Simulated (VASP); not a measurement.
# Ga2O3 (R-3c) in VASP: a series of runs

Ga2O3 is run at these levels: RPBE; tasks: single point.

Everything below comes from runs of VASP 6.6.1. Logs are shortened: lines on timing, memory, paths and dates and some standing lists are left out, and cuts for length are marked.

**1. The cell of the first run**

The structure is trigonal, space group R-3c (No. 167). Conventional cell: a = 4.999 Å, b = 4.999 Å, c = 13.501 Å, α = 90.00°, β = 90.00°, γ = 120.00°. Ga (site symmetry 3) has 6 O at 1.93 to 2.08 Å within 2.6 Å. O (site symmetry 2) has 4 Ga at 1.93 to 2.08 Å and 8 O at 2.62 to 2.85 Å within 2.9 Å.

**2. Single point, RPBE**

INCAR

```
ALGO = Normal ; EDIFF = 1E-6
ENCUT = 600 ; GGA = RP
GGA_COMPAT = F ; ISIF = 2
ISMEAR = 0 ; LASPH = T
LCHARG = F ; LREAL = F
LWAVE = F ; NBANDS = 55
NELM = 120 ; PREC = Accurate
SIGMA = 0.1
```

KPOINTS

```
k-points
0
Gamma
  6 6 6
```

POSCAR

```
Ga2O3
1.0
    2.4997250000      1.4432169000      4.5003166700
   -2.4997250000      1.4432169000      4.5003166700
    0.0000000000     -2.8864338000      4.5003166700
Ga O
4 6
Direct
    0.8559600000      0.8559600000      0.8559600000
    0.6440400000      0.6440400000      0.6440400000
    0.1440400000      0.1440400000      0.1440400000
    0.3559600000      0.3559600000      0.3559600000
    0.0526000000      0.4474000000      0.7500000000
    0.7500000000      0.0526000000      0.4474000000
    0.4474000000      0.7500000000      0.0526000000
    0.9474000000      0.5526000000      0.2500000000
    0.2500000000      0.9474000000      0.5526000000
    0.5526000000      0.2500000000      0.9474000000
```

Potentials or basis: VASP PAW PBE potentials, release 64 (Ga_d, O).

Launch:

```sh
> cat potpaw_PBE.64/Ga_d/POTCAR potpaw_PBE.64/O/POTCAR > POTCAR
> mpirun -np 1 vasp_std > vasp.out
```

OUTCAR:

```text
EDIFF = 1E-6
   ENCUT = 600
   GGA = RP
   ISIF = 2
   ISMEAR = 0
   LASPH = T
   LREAL = F
   NELM = 120
   PREC = Accurate

 ion  position               nearest neighbor table
   1  0.856  0.856  0.856-   9 1.93   8 1.93  10 1.93   7 2.08   6 2.08   5 2.08   2 2.86
   2  0.644  0.644  0.644-  10 1.93   8 1.93   9 1.93   6 2.08   7 2.08   5 2.08   1 2.86
   3  0.144  0.144  0.144-   6 1.93   5 1.93   7 1.93  10 2.08   9 2.08   8 2.08   4 2.86
   4  0.356  0.356  0.356-   7 1.93   5 1.93   6 1.93   9 2.08  10 2.08   8 2.08   3 2.86
   5  0.053  0.447  0.750-   3 1.93   4 1.93   1 2.08   2 2.08
   6  0.750  0.053  0.447-   3 1.93   4 1.93   2 2.08   1 2.08
   7  0.447  0.750  0.053-   4 1.93   3 1.93   1 2.08   2 2.08
   8  0.947  0.553  0.250-   1 1.93   2 1.93   3 2.08   4 2.08
   9  0.250  0.947  0.553-   1 1.93   2 1.93   4 2.08   3 2.08
  10  0.553  0.250  0.947-   2 1.93   1 1.93   3 2.08   4 2.08

  LATTYP: Found a trigonal (rhomboedric) cell.
 ALAT       =     5.3464334118
 COS(alpha) =     0.5627939752

  Lattice vectors:

 A1 = (   2.4997250000,   1.4432169000,   4.5003166700)
 A2 = (  -2.4997250000,   1.4432169000,   4.5003166700)
 A3 = (   0.0000000000,  -2.8864338000,   4.5003166700)

Analysis of symmetry for initial positions (statically):
=====================================================================
 Subroutine PRICEL returns:
 Original cell was already a primitive cell.

 Routine SETGRP: Setting up the symmetry group for a
 trigonal (rhombohedral) supercell.

 Subroutine GETGRP returns: Found 12 space group operations
 (whereof  6 operations were pure point group operations)
 out of a pool of 12 trial point group operations.

The static configuration has the point symmetry S_6 .
 The point group associated with its full space group is D_3d.

Analysis of symmetry for dynamics (positions and initial velocities):
=====================================================================
 Subroutine PRICEL returns:
 Original cell was already a primitive cell.

 Routine SETGRP: Setting up the symmetry group for a
 trigonal (rhombohedral) supercell.

 Subroutine GETGRP returns: Found 12 space group operations
 (whereof  6 operations were pure point group operations)
 out of a pool of 12 trial point group operations.

The dynamic configuration has the point symmetry S_6 .
 The point group associated with its full space group is D_3d.

 Subroutine INISYM returns: Found 12 space group operations
 (whereof  6 operations are pure point group operations),
 and found     1 'primitive' translations

----------------------------------------------------------------------------------------

                                     Primitive cell

  volume of cell :      97.4133

  direct lattice vectors                    reciprocal lattice vectors
     2.499725000  1.443216900  4.500316670     0.200022002  0.115482757  0.074068862
    -2.499725000  1.443216900  4.500316670    -0.200022002  0.115482757  0.074068862
     0.000000000 -2.886433800  4.500316670     0.000000000 -0.230965514  0.074068862

  length of vectors
     5.346433412  5.346433412  5.346433410     0.242551572  0.242551572  0.242551572

  position of ions in fractional coordinates (direct lattice)
     0.855960000  0.855960000  0.855960000
     0.644040000  0.644040000  0.644040000
     0.144040000  0.144040000  0.144040000
     0.355960000  0.355960000  0.355960000
     0.052600000  0.447400000  0.750000000
     0.750000000  0.052600000  0.447400000
     0.447400000  0.750000000  0.052600000
     0.947400000  0.552600000  0.250000000
     0.250000000  0.947400000  0.552600000
     0.552600000  0.250000000  0.947400000

  ion indices of the primitive-cell ions
   primitive index   ion index
                 1           1
                 2           2
                 3           3
                 4           4
                 5           5
                 6           6
                 7           7
                 8           8
                 9           9
                10          10

----------------------------------------------------------------------------------------

 KPOINTS: k-points

Automatic generation of k-mesh.
 Grid dimensions read from file:
 generate k-points for:    6    6    6

 Generating k-lattice:

  Cartesian coordinates                     Fractional coordinates (reciprocal lattice)
     0.033337000  0.019247126  0.012344810     0.166666667 -0.000000000  0.000000000
    -0.033337000  0.019247126  0.012344810    -0.000000000  0.166666667  0.000000000
     0.000000000 -0.038494252  0.012344810     0.000000000  0.000000000  0.166666667

  Length of vectors
     0.040425262  0.040425262  0.040425262

  Shift w.r.t. Gamma in fractional coordinates (k-lattice)
     0.000000000  0.000000000  0.000000000

 Subroutine IBZKPT returns following result:
 ===========================================

 Found     32 irreducible k-points:

 Following reciprocal coordinates:
[... 50 lines left out ...]
  volume/ion in A,a.u.               =       9.74        65.74
  Fermi-wavevector in a.u.,A,eV,Ry     =   1.582570  2.990624 34.076181  2.504529
  Thomas-Fermi vector in A             =   2.682473
   LORBIT       =      0    0 simple, 1 ext, 2 COOP (PROOUT), +10 PAW based schemes
   GGA     = RP    functional components
   LHFCALC =     F    Hartree Fock is set to
   AEXX    =    0.0000 exact exchange contribution
   IVDW    =     0    specifies the selected vdW correction
   LEPSILON=     F    determine dielectric tensor
   LRPA    =     F    only Hartree local field effects (RPA)
 non-spin polarized calculation
 Gauss-broadening in eV      SIGMA  =   0.10
  energy-cutoff  :      600.00
  volume of cell :       97.41
 maximum number of plane-waves:      3270
 NGX is ok and might be reduce to    48

 number of electron      87.9999994 magnetization

 Free energy of the ion-electron system (eV)
  ---------------------------------------------------
  ext. energy  EPLUGINS =         0.00000000
  ---------------------------------------------------
  free energy    TOTEN  =       -55.08447581 eV

  energy without entropy =      -55.08447581  energy(sigma->0) =      -55.08447581

 E-fermi :   5.0312     XC(G=0): -11.8968

 val. band max:        4.5923763365   @ k =  -0.1667   0.1667   0.0000
 cond. band min:       7.4071445421   @ k =   0.0000   0.0000   0.0000
 fundamental gap:      2.8147682057
 Fermi energy:         5.0312481463

 k-point     1 :       0.0000    0.0000    0.0000
  band No.  band energies     occupation
      1     -14.4023      2.00000
      2     -12.4466      2.00000
      3     -12.4466      2.00000
      4     -12.4437      2.00000
      5     -12.4071      2.00000
      6     -12.4071      2.00000
[... 47 lines left out ...]
     54      15.8124      0.00000
     55      17.0099      0.00000

 k-point     2 :       0.1667    0.0000   -0.0000
  band No.  band energies     occupation
      1     -14.2796      2.00000
      2     -12.5870      2.00000
      3     -12.4611      2.00000
      4     -12.4564      2.00000
      5     -12.4153      2.00000
      6     -12.4038      2.00000
[... 47 lines left out ...]
     54      16.4435      0.00000
     55      16.8233      0.00000

 k-point     3 :       0.3333    0.0000    0.0000
  band No.  band energies     occupation
      1     -13.9364      2.00000
      2     -12.9519      2.00000
      3     -12.4943      2.00000
      4     -12.4861      2.00000
      5     -12.4227      2.00000
      6     -12.4146      2.00000
[... 1152 lines left out ...]
 k-point    23 :       0.5000    0.5000    0.1667
  band No.  band energies     occupation
      1     -13.5857      2.00000
      2     -13.0286      2.00000
      3     -12.7238      2.00000
      4     -12.5501      2.00000
      5     -12.4925      2.00000
      6     -12.4110      2.00000
[... 47 lines left out ...]
     54      16.8774      0.00000
     55      17.0227      0.00000

 k-point    24 :      -0.3333    0.5000    0.1667
  band No.  band energies     occupation
      1     -13.3989      2.00000
      2     -13.0960      2.00000
      3     -12.7899      2.00000
      4     -12.6674      2.00000
      5     -12.4465      2.00000
      6     -12.4024      2.00000
[... 47 lines left out ...]
     54      16.7111      0.00000
     55      17.0258      0.00000

 [... further k-points ...]

------------------------ aborting loop because EDIFF is reached ----------------------------------------

  FORCE on cell =-STRESS in cart. coord.  units (eV):
  Direction    XX          YY          ZZ          XY          YZ          ZX
  --------------------------------------------------------------------------------------
  -------------------------------------------------------------------------------------
  Total        8.1685898      8.1685898      7.0039810      0.0000000     -0.0000000      0.0000000
  in kB      134.3505682    134.3505679    115.1959938      0.0000000     -0.0000000      0.0000000
  external PRESSURE =     127.9657100 kB  Pullay stress =       0.0000000 kB

 VOLUME and BASIS-vectors are now :
 -----------------------------------------------------------------------------
  energy-cutoff  :      600.00
  volume of cell :       97.41
      direct lattice vectors                 reciprocal lattice vectors
     2.499725000  1.443216900  4.500316670     0.200022002  0.115482757  0.074068862
    -2.499725000  1.443216900  4.500316670    -0.200022002  0.115482757  0.074068862
     0.000000000 -2.886433800  4.500316670     0.000000000 -0.230965514  0.074068862

 POSITION                                       TOTAL-FORCE (eV/Angst)
 -----------------------------------------------------------------------------------
      0.00000      0.00000     11.55627        -0.000000      0.000000      0.016775
      0.00000      0.00000      8.69515        -0.000000      0.000000     -0.016775
      0.00000      0.00000      1.94468        -0.000000      0.000000     -0.016775
      0.00000      0.00000      4.80580        -0.000000      0.000000      0.016775
     -0.98689     -1.44322      5.62540         0.082043      0.000000      0.000000
      1.74331     -0.13306      5.62540        -0.041022      0.071051      0.000000
     -0.75642      1.57628      5.62540        -0.041022     -0.071051      0.000000
      0.98689      1.44322      7.87555        -0.082043      0.000000      0.000000
     -1.74331      0.13306      7.87555         0.041022     -0.071051      0.000000
      0.75642     -1.57628      7.87555         0.041022      0.071051      0.000000
 -----------------------------------------------------------------------------------
    total drift:                                0.000000      0.000000     -0.000000

  FREE ENERGIE OF THE ION-ELECTRON SYSTEM (eV)
  ---------------------------------------------------
  free  energy   TOTEN  =       -55.0844758149 eV

  energy  without entropy=      -55.0844758148  energy(sigma->0) =      -55.08447581
```

Run time: 5.5 min. Hardware: 1 thread of Oxide Virtual Turin-like, shared host; peak memory 0.37 GiB.

What came out:

```
Free energy            : -55.0845 eV
Pressure               : 12.8 GPa
Largest force          : 0.082 eV/Å
Band gap on the k mesh : 2.81 eV (least direct gap 3.05 eV)
```

Forces in eV/Å, atoms in the order of the input:
```
Ga   0.000  0.000  0.017
Ga   0.000  0.000 -0.017
Ga   0.000  0.000 -0.017
Ga   0.000  0.000  0.017
O    0.082  0.000  0.000
O   -0.041  0.071  0.000
O   -0.041 -0.071  0.000
O   -0.082  0.000  0.000
O    0.041 -0.071  0.000
O    0.041  0.071  0.000
```

Levels at points of the mesh, in eV from the valence-band top:
```tsv
k point	band 41	band 42	band 43	band 44	band 45	band 46	band 47	band 48
(0.00, 0.00, 0.00)	-0.30	-0.30	-0.24	-0.24	2.81	6.70	6.88	8.95
(0.50, 0.00, 0.00)	-0.97	-0.97	-0.15	-0.15	6.42	6.42	6.77	6.77
(0.50, 0.50, 0.00)	-0.85	-0.69	-0.25	-0.15	6.55	6.77	7.64	7.73
(0.50, 0.50, 0.50)	-0.29	-0.29	-0.29	-0.29	5.87	5.87	7.91	7.91
```

Caveat: the cell stands under pressure; the PAW data sets were made with another functional, which shifts forces and pressure a little. A k mesh can miss the band edges.

**3. Single point, RPBE**

This run uses another cell than the first one, of 10.31 Å³/atom.

INCAR

```
SYSTEM = Ga2O3
ALGO     = Normal         ! electronic algorithm
EDIFF    = 1E-6           ! SCF threshold, eV
ENCUT    = 600            ! plane-wave cutoff, eV
GGA      = RP             ! functional
GGA_COMPAT= .False.      
ISIF     = 2              ! what is computed and relaxed
ISMEAR   = 0              ! smearing method
LASPH    = .True.         ! aspherical terms in the spheres
LCHARG   = .False.        ! write CHGCAR
LREAL    = .False.        ! projectors in reciprocal space
LWAVE    = .False.        ! write WAVECAR
NBANDS   = 55             ! bands
NELM     = 120            ! most SCF steps
PREC     = Accurate       ! precision mode
SIGMA    = 0.1            ! smearing width, eV
```

KPOINTS

```
k-points
0
Gamma
  6 6 6
  0 0 0
```

POSCAR

```
Ga2O3
1.0
    2.5491488818      1.4717517931      4.5787152957
   -2.5491488818      1.4717517931      4.5787152957
    0.0000000000     -2.9435035862      4.5787152957
Ga O
4 6
Direct
    0.8557003369      0.8557003369      0.8557003369
    0.6442996631      0.6442996631      0.6442996631
    0.1442996631      0.1442996631      0.1442996631
    0.3557003369      0.3557003369      0.3557003369
    0.0534642317      0.4465357683      0.7500000000
    0.7500000000      0.0534642317      0.4465357683
    0.4465357683      0.7500000000      0.0534642317
    0.9465357683      0.5534642317      0.2500000000
    0.2500000000      0.9465357683      0.5534642317
    0.5534642317      0.2500000000      0.9465357683
```

Potentials or basis: VASP PAW PBE potentials, release 64 (Ga_d, O).

Launch:

```sh
> cat potpaw_PBE.64/Ga_d/POTCAR potpaw_PBE.64/O/POTCAR > POTCAR
> mpirun -np 1 vasp_std > vasp.out
```

Wall time 5.5 min (1 thread of Oxide Virtual Turin-like, shared host); peak memory 0.37 GiB.

It converged, with:

```yaml
Free_energy: -55.3312 eV
Pressure: 0.7 GPa
Largest_force: 0.038 eV/Å
Band_gap_on_the_k_mesh: 2.23 eV (least direct gap 2.45 eV)
```

Forces on the atoms (eV/Å):
```
Ga   0.000  0.000  0.038
Ga   0.000  0.000 -0.038
Ga   0.000  0.000 -0.038
Ga   0.000  0.000  0.038
O    0.008  0.000  0.000
O   -0.004  0.007  0.000
O   -0.004 -0.007  0.000
O   -0.008  0.000  0.000
O    0.004 -0.007  0.000
O    0.004  0.007  0.000
```

Stress tensor (GPa, compression positive):
```
0.64 0.00 0.00
0.00 0.64 0.00
0.00 0.00 0.96
```

Levels at points of the mesh, in eV from the valence-band top:
```
           k point  band 42  band 43  band 44  band 45  band 46  band 47
(0.00, 0.00, 0.00)    -0.29    -0.22    -0.22     2.23     6.18     6.51
(0.50, 0.00, 0.00)    -0.88    -0.14    -0.14     5.85     5.85     6.26
(0.50, 0.50, 0.00)    -0.68    -0.25    -0.15     5.95     6.19     7.09
(0.50, 0.50, 0.50)    -0.29    -0.29    -0.29     5.32     5.32     7.35
```

Caveat: the PAW data sets were made with another functional, which shifts forces and pressure a little.

**4. Single point, RPBE**

This run uses another cell than the first one, of 10.32 Å³/atom.

INCAR

```
SYSTEM = Ga2O3
  PREC = Accurate
  ENCUT = 600
  EDIFF = 1E-6
  ISMEAR = 0
  SIGMA = 0.02
  LREAL = .False.
  LASPH = .True.
  NELM = 120
  ALGO = Normal
  ISIF = 2
  LWAVE = .False.
  LCHARG = .False.
  GGA = RP
  NBANDS = 55
  GGA_COMPAT = .False.
```

KPOINTS

```
Automatic mesh
0
Gamma
  6 6 6
  0 0 0
```

POSCAR

```
Ga2O3
1.0
    2.5493746388      1.4718821340      4.5853534602
   -2.5493746388      1.4718821340      4.5853534602
    0.0000000000     -2.9437642680      4.5853534602
Ga O
4 6
Direct
    0.8557002190      0.8557002190      0.8557002190
    0.6442997810      0.6442997810      0.6442997810
    0.1442997810      0.1442997810      0.1442997810
    0.3557002190      0.3557002190      0.3557002190
    0.0533575463      0.4466424537      0.7500000000
    0.7500000000      0.0533575463      0.4466424537
    0.4466424537      0.7500000000      0.0533575463
    0.9466424537      0.5533575463      0.2500000000
    0.2500000000      0.9466424537      0.5533575463
    0.5533575463      0.2500000000      0.9466424537
```

Launch:

```sh
> cat potpaw_PBE.64/Ga_d/POTCAR potpaw_PBE.64/O/POTCAR > POTCAR
> mpirun -np 1 vasp_std > vasp.out
```

Wall time 6.8 min (1 thread of Oxide Virtual Turin-like, shared host); peak memory 0.36 GiB.

Results (log left out):

```yaml
Free_energy: -55.3323 eV
Pressure: 0.5 GPa
Largest_force: 0.033 eV/Å
Band_gap_on_the_k_mesh: 2.22 eV (least direct gap 2.43 eV)
```

Forces on the atoms (eV/Å):
```
Ga   0.000  0.000  0.033
Ga   0.000  0.000 -0.033
Ga   0.000  0.000 -0.033
Ga   0.000  0.000  0.033
O    0.016  0.000  0.000
O   -0.008  0.014  0.000
O   -0.008 -0.014  0.000
O   -0.016  0.000  0.000
O    0.008 -0.014  0.000
O    0.008  0.014  0.000
```

Levels at points of the mesh, in eV from the valence-band top:
```
           k point  band 42  band 43  band 44  band 45  band 46  band 47
(0.00, 0.00, 0.00)    -0.30    -0.21    -0.21     2.22     6.16     6.50
(0.50, 0.00, 0.00)    -0.88    -0.14    -0.14     5.83     5.83     6.24
(0.50, 0.50, 0.00)    -0.68    -0.26    -0.15     5.93     6.17     7.08
(0.50, 0.50, 0.50)    -0.28    -0.28    -0.28     5.31     5.31     7.33
```

Caveat: the PAW data sets were made with another functional, which shifts forces and pressure a little. A k mesh can miss the band edges.

**5. Summary**

| cell | smearing | gap on the mesh (eV) | pressure (GPa) | largest force (eV/Å) |
| --- | --- | --- | --- | --- |
| a = 5.346 Å, angles 55.8°, 10 atoms, atomic positions A | gaussian 0.1 eV | 2.81 | 12.8 | 0.08 |
| a = 5.443 Å, angles 55.8°, 10 atoms, atomic positions B | gaussian 0.1 eV | 2.23 | 0.7 | 0.04 |
| a = 5.449 Å, angles 55.8°, 10 atoms, atomic positions B | gaussian 0.02 eV | 2.22 | 0.5 | 0.03 |

Alike in all rows: task single point; level RPBE; potentials or basis VASP PAW PBE potentials, release 64 (Ga_d, O); no spin polarisation; k mesh 6 × 6 × 6; cutoff (eV) 600.

Caveats: the PAW data sets were made with another functional, which shifts forces and pressure a little; the cell stands under pressure (at least some runs).

Total energies depend on the potentials used, so only differences within one code and one set of settings carry meaning.
